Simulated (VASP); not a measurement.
Here is a VASP 6.6.1 calculation.

Contents of INCAR:

```
SYSTEM = WSe2
ALGO     = Normal         ! electronic algorithm
EDIFF    = 1E-6           ! SCF threshold, eV
ENCUT    = 500            ! plane-wave cutoff, eV
GGA      = CA             ! functional
GGA_COMPAT= .False.      
ISIF     = 2              ! what is computed and relaxed
ISMEAR   = 0              ! smearing method
LASPH    = .True.         ! aspherical terms in the spheres
LCHARG   = .True.         ! write CHGCAR
LELF     = .True.         ! ELF
LREAL    = .False.        ! projectors in reciprocal space
LVHAR    = .True.       
LWAVE    = .False.        ! write WAVECAR
NBANDS   = 35             ! bands
NELM     = 120            ! most SCF steps
PREC     = Accurate       ! precision mode
SIGMA    = 0.05           ! smearing width, eV
```

KPOINTS

```
k-points
0
Gamma
  9 9 2
  0 0 0
```

POSCAR

```
WSe2
1.0
    3.2486079436      0.0000000000      0.0000000000
   -1.6243039718      2.8133770061      0.0000000000
    0.0000000000      0.0000000000     23.6283233151
W Se
2 4
Direct
    0.4963475609      0.3333333333      0.1588834826
    0.3333333333      0.6666666667      0.8645333292
    0.3333333333      0.6666666667      0.2058884835
    0.6666666667      0.3333333333      0.9351101390
    0.3333333333      0.6666666667      0.0648898610
    0.6666666667      0.3333333333      0.7941115165
```

Potentials or basis: VASP PAW LDA potentials, release 64 (W_sv, Se).

Command:

```sh
$ cat potpaw_LDA.64/W_sv/POTCAR potpaw_LDA.64/Se/POTCAR > POTCAR
$ mpirun -np 1 vasp_std > vasp.out
```

Question: What does it give for the largest force?

Answer: 31.009 eV/Å.

Question: Predict the band gap on the k mesh.

Answer: Zero (bands 26 and 27 overlap by 0.75 eV).

Forces in eV/Å, atoms in the order of the input:
```
W    17.634 -11.847 -22.589
W    -0.004  -0.003   0.002
Se  -17.430  12.133  21.049
Se   -0.014   0.000   0.122
Se   -0.183  -0.284   1.529
Se   -0.002   0.001  -0.115
```

Caveat: the cell differs from its parent crystal (atom 1 (W) moved by -0.553 Å along [1 0 0] and +0.553 Å along [0 0 1]); atoms lie so close that the PAW spheres overlap strongly, which falsifies energies and pressures; there is no dipole correction, which matters where the two faces differ; spin-orbit coupling is left out, which moves the levels of the heavy elements.

Run time: the LDA single point behind this (6 atoms in its input) took 16 min of wall time on one MPI rank of virtual AMD Turin. The host was shared, so the time is rough.
